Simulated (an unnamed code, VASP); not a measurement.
## One calculation of SnSe2, two programs

```
CELL_PARAMETERS angstrom
3.83987 0.00000 0.00000
-1.91994 3.32543 0.00000
0.00000 0.00000 6.00866
ATOMIC_POSITIONS crystal
Sn 0.00000 0.00000 0.00000
Se 0.33333 0.66667 0.26523
Se 0.66667 0.33333 0.73477
```

Alike in both runs: functional PBE; dispersion D3(BJ); k mesh 12 × 12 × 8; no spin polarisation.

The unnamed code relaxed the structure, and its values are those at the end. VASP's run is a single point on that final structure, the one shown.

|  | VASP | unnamed code |
| --- | --- | --- |
| version | VASP 6.6.1 | unnamed code |
| potentials or method | VASP PAW PBE potentials, release 64 (Sn_d, Se) | scalar-relativistic, plane waves, PAW |
| plane-wave cutoff (eV) | 500 | 420 |
| occupations | gaussian, width 0.01 eV | fixed |
| valence electrons in the cell | 26 | 46 |

The unnamed code gave:

- gap on the k mesh at the Fermi level (eV): 0.37
- least direct gap on the mesh (eV): 0.82
- pressure (GPa): 0.0
- rms of the force components (eV/Å): 0.000

Q: Which values does VASP return?

A: gap on the k mesh at the Fermi level (eV): 0.37; least direct gap on the mesh (eV): 0.81; pressure (GPa): 0.1; rms of the force components (eV/Å): 0.006.

VASP's potentials hold 26 valence electrons a cell and the unnamed code's 46, so a difference there can come from the potentials and not from the codes. The unnamed code's warnings: metallic iterate.

Cost of the runs:

|  | unnamed code | VASP |
| --- | --- | --- |
| wall time | 21 s | not given |
| run on | 8 threads | 1 core |
| processor | Intel Xeon Platinum 8375C (Ice Lake) | virtual AMD Turin |
| launch command | `dft run input.yaml --threads 8 --pin off --max-ram 10240MiB --backend cpu --events-out ev --progress --plain --runs-dir out` | `mpirun -np 1 vasp_std > vasp.out` |

Each time is that of a single run on a host shared with other jobs, which can slow it. The unnamed code's time covers its whole relaxation, of 8 steps. The unnamed code was a development build. These times show the scale of the cost.
